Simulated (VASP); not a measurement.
# CsC (P-6m2) in VASP: single point with PBE

Aim: the single point of CsC with PBE.

Everything below comes from runs of VASP 6.6.1. Logs are shortened: lines on timing, memory, paths and dates and some standing lists are left out, and cuts for length are marked.

## Step 1: The cell of the first run

Symmetry: P-6m2, No. 187, hexagonal system. The conventional cell has a = 4.461 Å, b = 4.461 Å, c = 3.646 Å, α = 90.00°, β = 90.00°, γ = 120.00°. Within 4.2 Å of Cs (site symmetry -6m2) lie 6 C at 3.16 Å and 2 Cs at 3.65 Å. C (site symmetry -6m2) has 6 Cs at 3.16 Å and 2 C at 3.65 Å within 4.2 Å.

## Step 2: Single point, PBE

Contents of INCAR:

```
PREC = Accurate ; ENCUT = 600
EDIFF = 1E-6 ; ISMEAR = 0
SIGMA = 0.1 ; LREAL = F
LASPH = T ; NELM = 120
ALGO = Normal ; ISIF = 2
LWAVE = F ; LCHARG = F
GGA = PE ; NBANDS = 14
GGA_COMPAT = F
```

Contents of KPOINTS:

```
regular mesh
0
Gamma
  15 15 14
```

Contents of POSCAR:

```
CsC
1.0
    4.4611026595      0.0000000000      0.0000000000
   -2.2305513298      3.8634282320      0.0000000000
    0.0000000000      0.0000000000      3.6461739954
Cs C
1 1
Direct
    0.3333333333      0.6666666667      0.5000000000
    0.0000000000      0.0000000000      0.0000000000
```

Potentials or basis: VASP PAW PBE potentials, release 64 (Cs_sv, C).

Run with:

```bash
cat potpaw_PBE.64/Cs_sv/POTCAR potpaw_PBE.64/C/POTCAR > POTCAR
mpirun -np 1 vasp_std > vasp.out
```

OUTCAR:

```text
PREC = Accurate
   ENCUT = 600
   EDIFF = 1E-6
   ISMEAR = 0
   LREAL = F
   LASPH = T
   NELM = 120
   ISIF = 2
   GGA = PE

 ion  position               nearest neighbor table
   1  0.333  0.667  0.500-
   2  0.000  0.000  0.000-

  LATTYP: Found a hexagonal cell.
 ALAT       =     4.4611026595
 C/A-ratio  =     0.8173257317

  Lattice vectors:

 A1 = (   4.4611026595,   0.0000000000,   0.0000000000)
 A2 = (  -2.2305513298,   3.8634282320,   0.0000000000)
 A3 = (   0.0000000000,   0.0000000000,   3.6461739954)

Analysis of symmetry for initial positions (statically):
=====================================================================
 Subroutine PRICEL returns:
 Original cell was already a primitive cell.

 Routine SETGRP: Setting up the symmetry group for a
 hexagonal supercell.

 Subroutine GETGRP returns: Found 12 space group operations
 (whereof 12 operations were pure point group operations)
 out of a pool of 24 trial point group operations.

The static configuration has the point symmetry D_3h.

Analysis of symmetry for dynamics (positions and initial velocities):
=====================================================================
 Subroutine PRICEL returns:
 Original cell was already a primitive cell.

 Routine SETGRP: Setting up the symmetry group for a
 hexagonal supercell.

 Subroutine GETGRP returns: Found 12 space group operations
 (whereof 12 operations were pure point group operations)
 out of a pool of 24 trial point group operations.

The dynamic configuration has the point symmetry D_3h.

 Subroutine INISYM returns: Found 12 space group operations
 (whereof 12 operations are pure point group operations),
 and found     1 'primitive' translations

----------------------------------------------------------------------------------------

                                     Primitive cell

  volume of cell :      62.8424

  direct lattice vectors                    reciprocal lattice vectors
     4.461102659  0.000000000  0.000000000     0.224159827  0.129418736  0.000000000
    -2.230551330  3.863428232  0.000000000     0.000000000  0.258837473  0.000000000
     0.000000000  0.000000000  3.646173995     0.000000000  0.000000000  0.274260088

  length of vectors
     4.461102659  4.461102660  3.646173995     0.258837473  0.258837473  0.274260088

  position of ions in fractional coordinates (direct lattice)
     0.333333333  0.666666667  0.500000000
     0.000000000  0.000000000  0.000000000

  ion indices of the primitive-cell ions
   primitive index   ion index
                 1           1
                 2           2

----------------------------------------------------------------------------------------

 KPOINTS: regular mesh

Automatic generation of k-mesh.
 Grid dimensions read from file:
 generate k-points for:   15   15   14

 Generating k-lattice:

  Cartesian coordinates                     Fractional coordinates (reciprocal lattice)
     0.014943988  0.008627916  0.000000000     0.066666667  0.000000000  0.000000000
     0.000000000  0.017255832  0.000000000     0.000000000  0.066666667  0.000000000
     0.000000000  0.000000000  0.019590006     0.000000000  0.000000000  0.071428571

  Length of vectors
     0.017255832  0.017255832  0.019590006

  Shift w.r.t. Gamma in fractional coordinates (k-lattice)
     0.000000000  0.000000000  0.000000000

 Subroutine IBZKPT returns following result:
 ===========================================

 Found    216 irreducible k-points:

 Following reciprocal coordinates:
            Coordinates               Weight
  0.000000  0.000000  0.000000      1.000000
  0.066667  0.000000  0.000000      6.000000
  0.133333  0.000000  0.000000      6.000000
  0.200000 -0.000000  0.000000      6.000000
  0.266667  0.000000  0.000000      6.000000
  0.333333  0.000000  0.000000      6.000000
[... 16 lines left out ...]
  0.333333  0.200000  0.000000     12.000000
  0.400000  0.200000  0.000000      6.000000
 [... further k-points ...]
   k-points           NKPTS =    216   k-points in BZ     NKDIM =    216   number of bands    NBANDS=     14
   number of dos      NEDOS =    301   number of ions     NIONS =      2
   total plane-waves  NPLWV =  38880
   dimension x,y,z NGX =    36 NGY =   36 NGZ =   30
   dimension x,y,z NGXF=    72 NGYF=   72 NGZF=   60
   ions per type =               1   1
   NGX,Y,Z   is equivalent  to a cutoff of  13.42, 13.42, 13.68 a.u.
   NGXF,Y,Z  is equivalent  to a cutoff of  26.83, 26.83, 27.36 a.u.
 SYSTEM =  unknown system
   PREC   = accura    normal or accurate (medium, high low for compatibility)
   ISTART =      0    job   : 0-new  1-cont  2-samecut
   ICHARG =      2    charge: 1-file 2-atom 10-const
   ISPIN  =      1    spin polarized calculation?
   LNONCOLLINEAR =      F non collinear calculations
   LSORBIT =      F    spin-orbit coupling
   LASPH  =      T    aspherical Exc in radial PAW
   ENCUT  =  600.0 eV  44.10 Ry    6.64 a.u.   8.91  8.91  7.28*2*pi/ulx,y,z
   NELM   =    120;   NELMIN=  2; NELMDL= -5     # of ELM steps
   EDIFF  = 0.1E-05   stopping-criterion for ELM
   LREAL  =      F    real-space projection
   EDIFFG = 0.1E-04   stopping-criterion for IOM
   NSW    =      0    number of steps for IOM
   IBRION =     -1    ionic relax: 0-MD 1-quasi-New 2-CG
   NFREE  =      0    steps in history (QN), initial steepest desc. (CG)
   ISIF   =      2    stress and relaxation
   ISYM   =      2    0-nonsym 1-usesym 2-fastsym
   POTIM  = 0.5000    time-step for ionic-motion
   TEBEG  =    0.0;   TEEND  =   0.0 temperature during run
   PSTRESS=    0.0 pullay stress
   NELECT =      13.0000    total number of electrons
   NUPDOWN=      -1.0000    fix difference up-down
   EMIN   =  10.00;   EMAX   =-10.00  energy-range for DOS
   EFERMI =   0.00;   METHOD = LEGACY
   ISMEAR =     0;   SIGMA  =   0.10  broadening in eV -4-tet -1-fermi 0-gaus
   EFERMI_NEDOS =   21; number of points for ismear=-14 and -15
   IALGO  =     38    algorithm
   IMIX   =      4    mixing-type and parameters
     AMIX     =   0.40;   BMIX     =  1.00
     AMIX_MAG =   1.60;   BMIX_MAG =  1.00
  volume/ion in A,a.u.               =      31.42       212.04
  Fermi-wavevector in a.u.,A,eV,Ry     =   0.968215  1.829661 12.754649  0.937440
  Thomas-Fermi vector in A             =   2.098166
   LORBIT       =      0    0 simple, 1 ext, 2 COOP (PROOUT), +10 PAW based schemes
   GGA     = PE    functional components
   LHFCALC =     F    Hartree Fock is set to
   AEXX    =    0.0000 exact exchange contribution
   IVDW    =     0    specifies the selected vdW correction
   LEPSILON=     F    determine dielectric tensor
   LRPA    =     F    only Hartree local field effects (RPA)
 non-spin polarized calculation
 Gauss-broadening in eV      SIGMA  =   0.10
  energy-cutoff  :      600.00
  volume of cell :       62.84
 maximum number of plane-waves:      2133
 NGX is ok and might be reduce to    36

 number of electron      12.9999999 magnetization

 Free energy of the ion-electron system (eV)
  ---------------------------------------------------
  ext. energy  EPLUGINS =         0.00000000
  ---------------------------------------------------
  free energy    TOTEN  =        -4.42434950 eV

  energy without entropy =       -4.40561081  energy(sigma->0) =       -4.41498016

 E-fermi :   1.0522     XC(G=0):  -8.2196

 val. band max:        1.0506884658   @ k =   0.4000   0.0000   0.2857
 cond. band min:       1.0556857712   @ k =   0.1333   0.1333   0.2143
 fundamental gap:      0.0049973054
 Fermi energy:         1.0521909490

 k-point     1 :       0.0000    0.0000    0.0000
  band No.  band energies     occupation
      1     -20.2265      2.00000
      2      -7.3980      2.00000
      3      -6.7849      2.00000
      4      -6.7849      2.00000
      5      -6.1446      2.00000
      6       0.9916      1.60811
      7       0.9916      1.60811
      8       2.1523      0.00000
      9       4.5667      0.00000
     10       4.9378      0.00000
     11       8.0902      0.00000
     12       8.0902      0.00000
     13      10.4922      0.00000
     14      10.4922      0.00000

 k-point     2 :       0.0667    0.0000    0.0000
  band No.  band energies     occupation
      1     -20.2233      2.00000
      2      -7.5372      2.00000
      3      -6.7949      2.00000
      4      -6.6547      2.00000
      5      -6.1395      2.00000
      6       0.9421      1.88061
      7       1.0179      1.37251
      8       2.1324      0.00000
      9       4.6341      0.00000
     10       5.0399      0.00000
     11       7.9675      0.00000
     12       8.1206      0.00000
     13      10.4623      0.00000
     14      10.4730      0.00000

 k-point     3 :       0.1333    0.0000    0.0000
  band No.  band energies     occupation
      1     -20.2141      2.00000
      2      -7.7992      2.00000
      3      -6.8227      2.00000
      4      -6.4186      2.00000
      5      -6.1250      2.00000
      6       0.8226      1.99884
      7       1.0914      0.57903
      8       2.0764      0.00000
      9       4.7797      0.00000
     10       5.3440      0.00000
     11       7.6972      0.00000
     12       8.2148      0.00000
     13      10.3806      0.00000
     14      10.4112      0.00000
[... 324 lines left out ...]
 k-point    23 :       0.3333    0.2000    0.0000
  band No.  band energies     occupation
      1     -20.1469      2.00000
      2      -8.6839      2.00000
      3      -7.2410      2.00000
      4      -6.0179      2.00000
      5      -5.5111      2.00000
      6       0.5745      2.00000
      7       1.4674      0.00000
      8       1.6983      0.00000
      9       5.1293      0.00000
     10       6.2194      0.00000
     11       8.2356      0.00000
     12       9.1064      0.00000
     13      10.7676      0.00000
     14      10.7971      0.00000

 k-point    24 :       0.4000    0.2000    0.0000
  band No.  band energies     occupation
      1     -20.1442      2.00000
      2      -8.7064      2.00000
      3      -7.2624      2.00000
      4      -6.0135      2.00000
      5      -5.4829      2.00000
      6       0.5824      2.00000
      7       1.4744      0.00000
      8       1.6841      0.00000
      9       5.1022      0.00000
     10       6.2718      0.00000
     11       8.2754      0.00000
     12       9.0587      0.00000
     13      10.8147      0.00000
     14      11.0976      0.00000

 [... further k-points ...]

------------------------ aborting loop because EDIFF is reached ----------------------------------------

  FORCE on cell =-STRESS in cart. coord.  units (eV):
  Direction    XX          YY          ZZ          XY          YZ          ZX
  --------------------------------------------------------------------------------------
  -------------------------------------------------------------------------------------
  Total        0.0377962      0.0377962      0.0402781     -0.0000000     -0.0000000      0.0000000
  in kB        0.9636207      0.9636207      1.0268980     -0.0000000     -0.0000000      0.0000000
  external PRESSURE =       0.9847131 kB  Pullay stress =       0.0000000 kB

 VOLUME and BASIS-vectors are now :
 -----------------------------------------------------------------------------
  energy-cutoff  :      600.00
  volume of cell :       62.84
      direct lattice vectors                 reciprocal lattice vectors
     4.461102659  0.000000000  0.000000000     0.224159827  0.129418736  0.000000000
    -2.230551330  3.863428232  0.000000000     0.000000000  0.258837473  0.000000000
     0.000000000  0.000000000  3.646173995     0.000000000  0.000000000  0.274260088

 POSITION                                       TOTAL-FORCE (eV/Angst)
 -----------------------------------------------------------------------------------
     -0.00000      2.57562      1.82309        -0.000000      0.000000      0.000000
      0.00000      0.00000      0.00000         0.000000      0.000000      0.000000
 -----------------------------------------------------------------------------------
    total drift:                                0.000000     -0.000000     -0.000000

  FREE ENERGIE OF THE ION-ELECTRON SYSTEM (eV)
  ---------------------------------------------------
  free  energy   TOTEN  =        -4.4243495039 eV

  energy  without entropy=       -4.4056108136  energy(sigma->0) =       -4.41498016
```

Run time: 2.5 min. Hardware: 1 thread of Intel Xeon 8481C, shared host; peak memory 0.36 GiB.

What came out:

- Free energy: -4.4243 eV
- Pressure: 0.1 GPa
- Band gap on the k mesh: zero (an odd number of electrons rules out a gap without spin polarisation)

Caveat: spin-orbit coupling is left out, which moves the levels of the heavy elements; an odd number of electrons without spin polarisation forces a metal; a magnetic or distorted state may lie lower.
